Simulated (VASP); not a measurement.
# ScCd15Te16 (a cell with a defect): single point with PBE

ScCd15Te16 (a cell with a defect):

```
Cd Sc Te
1.0
    -6.55625    6.55625   -6.55625
     6.55625    6.55625    6.55625
     6.55625   -6.55625   -6.55625
Cd Sc Te
15 1 16
Direct
  0.99741 0.99714 0.99856
  0.99977 0.24934 0.74747
  0.99625 0.49918 0.49787
  0.99767 0.74995 0.24950
  0.25002 0.00145 0.75034
  0.24936 0.24924 0.49833
  0.24984 0.75125 0.99841
  0.50123 0.00294 0.50329
  0.49926 0.24769 0.24928
  0.49828 0.49981 0.99719
  0.50014 0.75103 0.75123
  0.74955 0.00061 0.25003
  0.74934 0.25055 0.99900
  0.74906 0.50045 0.74898
  0.75033 0.75083 0.49972
  0.25049 0.50064 0.24970
  0.99896 0.99935 0.74940
  0.99981 0.25013 0.49844
  0.00177 0.50073 0.24970
  0.99903 0.74856 0.99902
  0.24886 0.00037 0.49960
  0.24829 0.24962 0.24729
  0.24890 0.50006 0.99984
  0.24845 0.75003 0.74840
  0.49946 0.99904 0.25073
  0.50041 0.25068 0.00023
  0.49912 0.49959 0.74802
  0.49923 0.75067 0.50015
  0.74894 0.00087 0.00018
  0.75150 0.25240 0.75072
  0.74759 0.50009 0.49914
  0.74786 0.75002 0.24891
```

```json
{
  "Program": "VASP 6.6.1",
  "Task": "single point",
  "Functional": "PBE",
  "Potentials or basis": "VASP PAW PBE potentials, release 64 (Cd, Sc_sv, Te)",
  "Cutoff": "400 eV",
  "k mesh": "1 × 1 × 1, shifted",
  "Occupations": "gaussian, width 0.01 eV",
  "Spin": "collinear spin",
  "Fixed moment": "1 μB"
}
```

- Pressure: 1.2 GPa
- Largest force: 0.068 eV/Å
- Net moment: 1.00 μB per cell
- Site moments: Cd +0.00, +0.01, -0.00 (each value once); Sc +0.55; Te +0.00, -0.01 (each value once) μB
- Valence electrons inside the program's atomic spheres: Cd 10.29, 10.30 (each value once); Sc 9.42; Te 3.42, 3.45 (each value once)

Forces in eV/Å, atoms in the order of the input:
```
Cd  -0.010 -0.011  0.026
Cd  -0.006  0.010 -0.019
Cd   0.028  0.001 -0.056
Cd   0.012 -0.016 -0.010
Cd  -0.006 -0.006 -0.009
Cd  -0.033  0.006  0.013
Cd  -0.032 -0.006 -0.016
Cd   0.004  0.005  0.038
Cd  -0.006 -0.025  0.022
Cd  -0.022  0.005 -0.053
Cd   0.008  0.010  0.022
Cd  -0.003 -0.009  0.003
Cd   0.039 -0.002 -0.021
Cd   0.005  0.000 -0.015
Cd   0.039 -0.005  0.029
Sc  -0.001  0.009 -0.038
Te   0.024  0.033 -0.048
Te   0.014  0.015  0.065
Te  -0.006 -0.011  0.023
Te   0.036  0.018  0.018
Te  -0.018 -0.016 -0.043
Te   0.025  0.019 -0.016
Te   0.006  0.004  0.031
Te  -0.019  0.002  0.058
Te   0.004 -0.012 -0.045
Te   0.020 -0.003  0.060
Te   0.034 -0.023 -0.015
Te  -0.020 -0.013 -0.004
Te   0.002  0.013 -0.049
Te  -0.043 -0.019  0.025
Te  -0.054  0.027 -0.023
Te  -0.022  0.001  0.044
```

Stress tensor (GPa, compression positive):
```
 1.19  0.00 -0.01
 0.00  1.17  0.00
-0.01  0.00  1.28
```

Run time: 42 min on 1 thread of Intel Xeon 8259CL (shared host), peak memory 1.5 GiB.

Caveat: the k points lie up to 0.68 Å⁻¹ apart; the total moment is fixed, so each spin has its own Fermi level and the state may be an excited one.
